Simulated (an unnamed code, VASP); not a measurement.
One calculation of AlBN, two programs

INCAR

```
  PREC = Accurate
  ENCUT = 520
  EDIFF = 1E-7
  ISMEAR = 0
  SIGMA = 0.1
  LREAL = F
  LASPH = T
  NELM = 80
  ALGO = Normal
  ISIF = 2
  LWAVE = F
  LCHARG = F
  GGA = PE
  NBANDS = 20
```

Contents of KPOINTS:

```
regular mesh
0
Gamma
  6 6 4
```

File POSCAR:

```
AlBN
1.0
    5.4839991900      0.0000000000      0.0000000000
   -2.7419995900      4.7492826100      0.0000000000
    0.0000000000      0.0000000000      4.4788244800
Al B N
2 2 2
Direct
    0.0000000000      0.0000000000      0.6910189800
    0.0000000000      0.0000000000      0.3089810200
    0.0000000000      0.0000000000      0.5000000000
    0.0000000000      0.0000000000      0.0000000000
    0.3333333300      0.6666666700      0.5000000000
    0.6666666700      0.3333333300      0.5000000000
```

Input for the unnamed code:

```yaml
crystal:
  lattice:
    - [5.48399919, 0.0, 0.0]
    - [-2.74199959, 4.74928261, 0.0]
    - [0.0, 0.0, 4.47882448]
  atoms:
    - { symbol: Al, position: [0.0, 0.0, 0.69101898] }
    - { symbol: Al, position: [0.0, 0.0, 0.30898102] }
    - { symbol: B, position: [0.0, 0.0, 0.5] }
    - { symbol: B, position: [0.0, 0.0, 0.0] }
    - { symbol: "N", position: [0.33333333, 0.66666667, 0.5] }
    - { symbol: "N", position: [0.66666667, 0.33333333, 0.5] }
basis:
  ecutwfc: 420
kpoints:
  mp_grid: { grid: [6, 6, 4] }
hamiltonian:
  xc: pbe
scf:
  occupations: { method: gaussian, width: 0.1 }
  lower_state_search: "off"
output:
  forces: true
  stress: true
  eigenvalues: true
```

Alike in both runs: task single point; functional PBE; k mesh 6 × 6 × 4; occupations gaussian, width 0.1 eV; no spin polarisation.

|  | VASP | unnamed code |
| --- | --- | --- |
| version | VASP 6.6.1 | unnamed code |
| potentials or method | VASP PAW PBE potentials, release 64 (Al, B, N) | scalar-relativistic, plane waves, PAW |
| plane-wave cutoff (eV) | 520 | 420 |
| valence electrons in the cell | 22 | 22 |

VASP gave:

* gap on the k mesh at the Fermi level (eV): none
* rms of the force components (eV/Å): 28.524

**Question.** What did the unnamed code give for the same quantities?

**Answer.** gap on the k mesh at the Fermi level (eV): none; rms of the force components (eV/Å): 36.958.

Atom by atom the forces differ by 8.434 eV/Å (rms over components). A gap of «none» marks a metal or a gap that the smearing closes. With one functional, cell and mesh, what is left measures potentials, basis and numerics.

How long it took:

|  | unnamed code | VASP |
| --- | --- | --- |
| wall time | 34 s | not given |
| run on | 1 thread | 1 core |
| processor | Arm Neoverse N1 | Intel Xeon Platinum 8488C (Sapphire Rapids) |
| launch command | `dft run input.yaml --threads 1 --pin off --max-ram 2560MiB --backend cpu --events-out ev --progress --plain --runs-dir out` | `mpirun -np 1 vasp_std > vasp.out` |

Each run was timed once on a host shared with other jobs, which can slow it. A run may also have computed things that aren't shown. The unnamed code was a development build.
